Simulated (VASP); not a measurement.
# Cu: single point with PBE

The system is Cu.

```xyz
2
Lattice="1.7786 1.7786 0.0000 -1.7786 1.7786 0.0000 0.0000 0.0000 3.6734" Properties=species:S:1:pos:R:3 pbc="T T T"
Cu    0.0000    0.0000    0.0000
Cu    0.0000    1.7786    1.8367
```

This cell differs from its parent crystal: biaxial strain in the a-b plane: -2.0 %.

```yaml
Program: VASP 6.6.1
Task: single point
Functional: PBE
Potentials_or_basis: VASP PAW PBE potentials, release 64 (Cu)
Cutoff: 520 eV
k_mesh: 20 × 20 × 14
Occupations: gaussian, width 0.1 eV
Spin: no spin polarisation
```

The pressure is 5.5 GPa. The band gap on the k mesh is zero (bands 11 and 12 overlap by 8.21 eV).

Stress tensor (GPa, compression positive):
```
6.37 0.00 0.00
0.00 6.37 0.00
0.00 0.00 3.85
```

Levels at points of the mesh, in eV from the Fermi level:
| k point | band 8 | band 9 | band 10 | band 11 | band 12 | band 13 | band 14 | band 15 |
| --- | --- | --- | --- | --- | --- | --- | --- | --- |
| (0.00, 0.00, 0.00) | -2.16 | -1.67 | -1.52 | -1.52 | 1.03 | 6.66 | 13.72 | 13.72 |
| (0.50, 0.00, 0.00) | -2.55 | -2.21 | -2.21 | -0.21 | -0.21 | 9.52 | 9.52 | 10.61 |
| (0.50, 0.50, 0.00) | -1.56 | -1.45 | -1.45 | 1.72 | 1.72 | 7.51 | 7.51 | 12.93 |
| (0.00, 0.00, 0.50) | -2.37 | -2.37 | -2.37 | -1.92 | -1.92 | 17.61 | 17.61 | 17.61 |
| (0.50, 0.00, 0.50) | -1.69 | -1.63 | -1.63 | -1.05 | -1.05 | 3.84 | 3.84 | 20.79 |
| (0.50, 0.50, 0.50) | -2.29 | -1.45 | -1.45 | 6.29 | 6.29 | 6.29 | 6.29 | 8.56 |

Run time: 4.3 min on 1 thread of AMD EPYC 7R43 64-Core Processor (Zen 3) (shared host), peak memory 0.24 GiB.

Caveat: the cell differs from its parent crystal (biaxial strain in the a-b plane: -2.0 %); the cell stands under pressure.
